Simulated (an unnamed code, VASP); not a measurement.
SnO2 in VASP and in the unnamed code

INCAR

```
SYSTEM = SnO2
PREC = Accurate
ENCUT = 520
EDIFF = 1E-6
ISMEAR = 0
SIGMA = 0.01
LREAL = .False.
LASPH = .True.
NELM = 60
ALGO = Normal
ISIF = 2
LWAVE = .False.
LCHARG = .False.
LDIPOL = .True.
IDIPOL = 3
DIPOL = 0.5 0.5 0.315
GGA = PE
NBANDS = 20
```

File KPOINTS:

```
Automatic mesh
0
Gamma
  12 12 1
  0 0 0
```

POSCAR

```
SnO2
1.0
    3.1889330210      0.0000000000      0.0000000000
   -1.5944665105      2.7616970071      0.0000000000
    0.0000000000      0.0000000000     28.5336526072
Sn O
1 2
Direct
    0.0000000000      0.0000000000      0.3154170314
    0.3333333333      0.6666666667      0.3501534364
    0.6666666667      0.3333333333      0.2806806264
```

Input for the unnamed code:

```yaml
crystal:
  lattice:
    - [3.188933021, 0.0, 0.0]
    - [-1.5944665105, 2.7616970071, 0.0]
    - [0.0, 0.0, 28.5336526072]
  atoms:
    - { symbol: Sn, position: [0.0, 0.0, 0.3154170314] }
    - { symbol: O, position: [0.3333333333, 0.6666666667, 0.3501534364] }
    - { symbol: O, position: [0.6666666667, 0.3333333333, 0.2806806264] }
  periodic: [true, true, false]
kpoints:
  mp_grid: { grid: [12, 12, 1] }
  band_path:
    path:
      - [0.0, 0.0, 0.0]
      - [0.5, 0.0, 0.0]
      - [0.3333333333, 0.3333333333, 0.0]
      - [0.244792, 0.244792, 0.0]
      - [0.05, 0.0, 0.0]
    npoints: 1
hamiltonian:
  xc: pbe
scf:
  occupations: { method: fixed }
  n_extra_bands: 4
output:
  forces: true
  stress: true
  eigenvalues: true
```

Alike in both runs: task single point; functional PBE; k mesh 12 × 12 × 1; no spin polarisation.

|  | VASP | unnamed code |
| --- | --- | --- |
| version | VASP 6.6.1 | unnamed code |
| potentials or method | VASP PAW PBE potentials, release 64 (Sn_d, O) | plane waves, PAW |
| plane-wave cutoff (eV) | 520 | 420 |
| occupations | gaussian, width 0.01 eV | fixed |
| valence electrons in the cell | 26 | 26 |

|  | VASP | unnamed code | unnamed code less VASP |
| --- | --- | --- | --- |
| gap on the k mesh at the Fermi level (eV) | 2.85 | 2.87 | +0.024 |
| rms of the force components (eV/Å) | 0.280 | 0.254 | -0.0257 |

Atom by atom the forces differ by 0.026 eV/Å (rms over components).

Run times:

- unnamed code: 6.7 s of wall time on 2 threads of an Arm Neoverse N1, started by `dft run input.yaml --threads 2 --pin off --max-ram 2764MiB --backend cpu --events-out ev --progress --plain --runs-dir out`.

Each run was timed once on a shared host, so it is rough. A run may also have computed things that aren't shown. The unnamed code was a development build. These times show the scale of the cost.
